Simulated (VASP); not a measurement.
## Ni: single point with PBE

Crystal: Ni.

```
Ni
1.0
     0.00000    1.76805    1.76805
     1.76805    0.00000    1.76805
     1.76805    1.76805    0.00000
Ni
1
Direct
  0.00000 0.00000 0.00000
```

```yaml
Program: VASP 6.6.1
Task: single point
Functional: PBE
Potentials_or_basis: VASP PAW PBE potentials, release 64 (Ni)
Cutoff: 600 eV
k_mesh: 13 × 13 × 13
Occupations: fermi-dirac, width 0.1 eV
Spin: collinear spin, ferromagnetic start
Starting_moments: "[2.0] μB"
```

The pressure is -2.7 GPa and the net moment is 0.62 μB per cell. The site moments are Ni +0.63 μB and the valence electrons inside the program's atomic spheres are Ni 9.28.

Levels at points of the mesh, in eV from the Fermi level:
Spin up:
| k point | band 1 | band 2 | band 3 | band 4 | band 5 | band 6 | band 7 | band 8 | band 9 | band 10 |
| --- | --- | --- | --- | --- | --- | --- | --- | --- | --- | --- |
| (0.00, 0.00, 0.00) | -8.89 | -2.37 | -2.37 | -2.37 | -1.24 | -1.24 | 23.59 | 27.33 | 27.33 | 27.33 |
Spin down:
```csv
k point,band 1,band 2,band 3,band 4,band 5,band 6,band 7,band 8,band 9,band 10
"(0.00, 0.00, 0.00)",-8.93,-1.64,-1.64,-1.64,-0.64,-0.64,23.44,27.32,27.32,27.32
```

Wall time 33 s on 1 thread of Intel Xeon 8481C, with other jobs on the host, peak memory 0.15 GiB.
